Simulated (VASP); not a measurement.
Cu: electric field gradients with PBEsol

Crystal: Cu.

```xyz
1
Lattice="0.0000 1.8437 1.8075 1.8437 0.0000 1.8075 1.8437 1.8437 0.0000" Properties=species:S:1:pos:R:3 pbc="T T T"
Cu    0.0000    0.0000    0.0000
```

This cell differs from its parent crystal: equal xx and yy strain of +2 %.

- Program: VASP 6.6.1
- Task: electric field gradients
- Functional: PBEsol
- Potentials or basis: VASP PAW PBE potentials, release 64 (Cu)
- Cutoff: 520 eV
- k mesh: 17 × 17 × 17
- Occupations: fermi-dirac, width 0.03 eV
- Spin: no spin polarisation
- Dipole correction: no
- Further INCAR settings: ALGO = Normal; EDIFF = 1e-08; NBANDS = 12

| Quantity | Value |
| --- | --- |
| Pressure | -10.8 GPa |
| Band gap on the k mesh | zero (an odd number of electrons rules out a gap without spin polarisation) |
| Largest electric field gradient by atom | Cu -0.8 V/Å² |

Stress tensor (GPa, compression positive):
```
-11.10   0.00   0.00
  0.00 -11.10   0.00
  0.00   0.00 -10.18
```

Levels at points of the mesh, in eV from the Fermi level:
```tsv
k point	band 3	band 4	band 5	band 6	band 7	band 8	band 9	band 10
(0.00, 0.00, 0.00)	-3.00	-2.91	-2.23	-2.14	22.22	24.51	24.51	24.56
```

Electric field gradients, principal values (V/Å²):
```
atom  least  middle  greatest (by size)
1 Cu  0.386   0.386              -0.771
```

Wall time 56 s on 1 thread of Intel Xeon 8481C, on a shared host, peak memory 0.17 GiB.

Caveat: the cell differs from its parent crystal (equal xx and yy strain of +2 %); the cell stands under tension; without QUAD_EFG the Cq values of the log hold for a quadrupole moment of 1 mb, not for the nuclei; the PAW data sets were made with another functional, which shifts forces and pressure a little.
